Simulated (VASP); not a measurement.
# P (P2/m) in VASP: single point with PBEsol

Aim: the single point of P with PBEsol.

Everything below comes from runs of VASP 6.6.1. Logs are shortened: lines on timing, memory, paths and dates and some standing lists are left out, and cuts for length are marked.

### 1 The cell of the first run

The typed cell holds 2 atoms: a = 2.252 Å, b = 2.435 Å, c = 4.793 Å, α = 90.00°, β = 89.98°, γ = 90.00°.

### 2 Single point, PBEsol (strain -0.0750 x Voigt [1, 0, 0, 0, 0, 0])

File INCAR:

```
SYSTEM = P
ALGO = Normal ; EDIFF = 1E-6
ENCUT = 520 ; GGA = PS
ISIF = 2 ; ISMEAR = 0
LASPH = .TRUE. ; LCHARG = .FALSE.
LREAL = .FALSE. ; LWAVE = .FALSE.
NBANDS = 12 ; NELM = 80
PREC = Accurate ; SIGMA = 0.15
```

File KPOINTS:

```
k-points
0
G
  24 24 12
  0 0 0
```

File POSCAR:

```
P
1.0
    2.2521318760      0.0000000000      0.0052449061
    0.0000000000      2.4346254890      0.0000000000
   -0.0091595416      0.0000000000      4.7929475526
P
2
Direct
    0.0000000000      0.0000000000      0.2500000000
    1.0000000000      0.0000000000      0.7500000000
```

Potentials or basis: VASP PAW PBE potentials, release 64 (P).

Launch:

```bash
cat potpaw_PBE.64/P/POTCAR > POTCAR
mpirun -np 1 vasp_std > vasp.out
```

OUTCAR:

```text
SYSTEM = P
   EDIFF = 1E-6
   ENCUT = 520
   GGA = PS
   ISIF = 2
   ISMEAR = 0
   LASPH = .TRUE.
   LREAL = .FALSE.
   NELM = 80
   PREC = Accurate

 ion  position               nearest neighbor table
   1  0.000  0.000  0.250-   2 2.40   2 2.40
   2  0.000  0.000  0.750-   1 2.40   1 2.40

  LATTYP: Found a simple monoclinic cell.
 ALAT       =     2.2521379833
 B/A-ratio  =     1.0810285635
 C/A-ratio  =     2.1281805734
 COS(beta)  =    -0.0004178152

  Lattice vectors:

 A1 = (   2.2521318760,   0.0000000000,   0.0052449061)
 A2 = (   0.0000000000,  -2.4346254890,   0.0000000000)
 A3 = (   0.0091595416,   0.0000000000,  -4.7929475526)

Analysis of symmetry for initial positions (statically):
=====================================================================
 Subroutine PRICEL returns following result:

  LATTYP: Found a simple monoclinic cell.
 ALAT       =     2.2521379833
 B/A-ratio  =     1.0810285635
 C/A-ratio  =     1.0640902867
 COS(beta)  =    -0.0004178152

  Lattice vectors:

 A1 = (   2.2521318760,   0.0000000000,   0.0052449061)
 A2 = (   0.0000000000,  -2.4346254890,   0.0000000000)
 A3 = (   0.0045797708,   0.0000000000,  -2.3964737763)

   2 primitive cells build up your supercell.

 Routine SETGRP: Setting up the symmetry group for a
 simple monoclinic supercell.

 Subroutine GETGRP returns: Found  4 space group operations
 (whereof  4 operations were pure point group operations)
 out of a pool of  4 trial point group operations.

The static configuration has the point symmetry C_2h.

Analysis of symmetry for dynamics (positions and initial velocities):
=====================================================================
 Subroutine PRICEL returns following result:

  LATTYP: Found a simple monoclinic cell.
 ALAT       =     2.2521379833
 B/A-ratio  =     1.0810285635
 C/A-ratio  =     1.0640902867
 COS(beta)  =    -0.0004178152

  Lattice vectors:

 A1 = (   2.2521318760,   0.0000000000,   0.0052449061)
 A2 = (   0.0000000000,  -2.4346254890,   0.0000000000)
 A3 = (   0.0045797708,   0.0000000000,  -2.3964737763)

   2 primitive cells build up your supercell.

 Routine SETGRP: Setting up the symmetry group for a
 simple monoclinic supercell.

 Subroutine GETGRP returns: Found  4 space group operations
 (whereof  4 operations were pure point group operations)
 out of a pool of  4 trial point group operations.

[... 98 lines left out ...]
   EDIFF  = 0.1E-05   stopping-criterion for ELM
   LREAL  =      F    real-space projection
   EDIFFG = 0.1E-04   stopping-criterion for IOM
   NSW    =      0    number of steps for IOM
   IBRION =     -1    ionic relax: 0-MD 1-quasi-New 2-CG
   NFREE  =      0    steps in history (QN), initial steepest desc. (CG)
   ISIF   =      2    stress and relaxation
   ISYM   =      2    0-nonsym 1-usesym 2-fastsym
   POTIM  = 0.5000    time-step for ionic-motion
   TEBEG  =    0.0;   TEEND  =   0.0 temperature during run
   PSTRESS=    0.0 pullay stress
   NELECT =      10.0000    total number of electrons
   NUPDOWN=      -1.0000    fix difference up-down
   EMIN   =  10.00;   EMAX   =-10.00  energy-range for DOS
   EFERMI =   0.00;   METHOD = LEGACY
   ISMEAR =     0;   SIGMA  =   0.15  broadening in eV -4-tet -1-fermi 0-gaus
   EFERMI_NEDOS =   21; number of points for ismear=-14 and -15
   IALGO  =     38    algorithm
   IMIX   =      4    mixing-type and parameters
     AMIX     =   0.40;   BMIX     =  1.00
     AMIX_MAG =   1.60;   BMIX_MAG =  1.00
  volume/ion in A,a.u.               =      13.14        88.67
  Fermi-wavevector in a.u.,A,eV,Ry     =   1.186309  2.241800 19.147887  1.407330
  Thomas-Fermi vector in A             =   2.322485
   LORBIT       =      0    0 simple, 1 ext, 2 COOP (PROOUT), +10 PAW based schemes
   GGA     = PS    functional components
   LHFCALC =     F    Hartree Fock is set to
   AEXX    =    0.0000 exact exchange contribution
   IVDW    =     0    specifies the selected vdW correction
   LEPSILON=     F    determine dielectric tensor
   LRPA    =     F    only Hartree local field effects (RPA)
 non-spin polarized calculation
 Gauss-broadening in eV      SIGMA  =   0.15
  energy-cutoff  :      520.00
  volume of cell :       26.28
 maximum number of plane-waves:       728
 NGX is ok and might be reduce to    18

 number of electron      10.0000000 magnetization

 number of electron       9.9999996 magnetization

 Free energy of the ion-electron system (eV)
  ---------------------------------------------------
  ext. energy  EPLUGINS =         0.00000000
  ---------------------------------------------------
  free energy    TOTEN  =       -11.38367431 eV

  energy without entropy =      -11.37788946  energy(sigma->0) =      -11.38078188

 E-fermi :  11.1322     XC(G=0): -11.8197

 val. band max:       11.1312462552   @ k =   0.1250   0.5000   0.5000
 cond. band min:      11.1334859110   @ k =   0.2917   0.2500  -0.0000
 fundamental gap:      0.0022396559
 Fermi energy:        11.1322272792

 k-point     1 :       0.0000    0.0000    0.0000
  band No.  band energies     occupation
      1      -6.5302      2.00000
      2      -1.9585      2.00000
      3       1.4667      2.00000
      4      15.2726      0.00000
      5      15.9544      0.00000
      6      17.2791      0.00000
      7      18.0263      0.00000
      8      18.3453      0.00000
      9      18.9802      0.00000
     10      20.3723      0.00000
     11      22.0000      0.00000
     12      24.7014      0.00000
[... 331 lines left out ...]
 k-point    24 :       0.4167    0.0417    0.0000
  band No.  band energies     occupation
      1      -1.8412      2.00000
      2       2.7628      2.00000
      3       3.0816      2.00000
      4       5.4774      2.00000
      5       7.0874      2.00000
      6      12.5213      0.00000
      7      18.0239      0.00000
      8      19.4963      0.00000
      9      21.2208      0.00000
     10      21.3502      0.00000
     11      24.5987      0.00000
     12      26.0459      0.00000

 [... further k-points ...]
[... 5 lines left out ...]
  --------------------------------------------------------------------------------------
  -------------------------------------------------------------------------------------
  Total        5.0025795      0.3391168      1.1334944      0.0000000      0.0000000      0.0037151
  in kB      304.9818458     20.6742295     69.1033907      0.0000000      0.0000000      0.2264930
  external PRESSURE =     131.5864887 kB  Pullay stress =       0.0000000 kB

 VOLUME and BASIS-vectors are now :
 -----------------------------------------------------------------------------
  energy-cutoff  :      520.00
  volume of cell :       26.28
      direct lattice vectors                 reciprocal lattice vectors
     2.252131876  0.000000000  0.005244906     0.444021756  0.000000000  0.000848546
     0.000000000  2.434625489  0.000000000     0.000000000  0.410740791  0.000000000
    -0.009159542  0.000000000  4.792947553    -0.000485891  0.000000000  0.208638951

 POSITION                                       TOTAL-FORCE (eV/Angst)
 -----------------------------------------------------------------------------------
     -0.00229      0.00000      1.19824         0.000000     -0.000000      0.000000
     -0.00687      0.00000      3.59471        -0.000000      0.000000     -0.000000
 -----------------------------------------------------------------------------------
    total drift:                               -0.000000      0.000000     -0.000000

  FREE ENERGIE OF THE ION-ELECTRON SYSTEM (eV)
  ---------------------------------------------------
  free  energy   TOTEN  =       -11.3836743095 eV

  energy  without entropy=      -11.3778894564  energy(sigma->0) =      -11.38078188
```

Run time: 4.9 min. Hardware: 1 thread of Intel Xeon 6975P-C (Granite Rapids), shared host; peak memory 0.51 GiB.

Results:

```
Free energy            : -11.3837 eV
Pressure               : 13.2 GPa
Band gap on the k mesh : zero (bands 5 and 6 overlap by 9.34 eV)
```

Caveat: the cell differs from its parent crystal (strain -0.0750 x Voigt [1, 0, 0, 0, 0, 0]); the stress differs along the axes, from 2 to 30 GPa; the PAW data sets were made with another functional, which shifts forces and pressure a little.
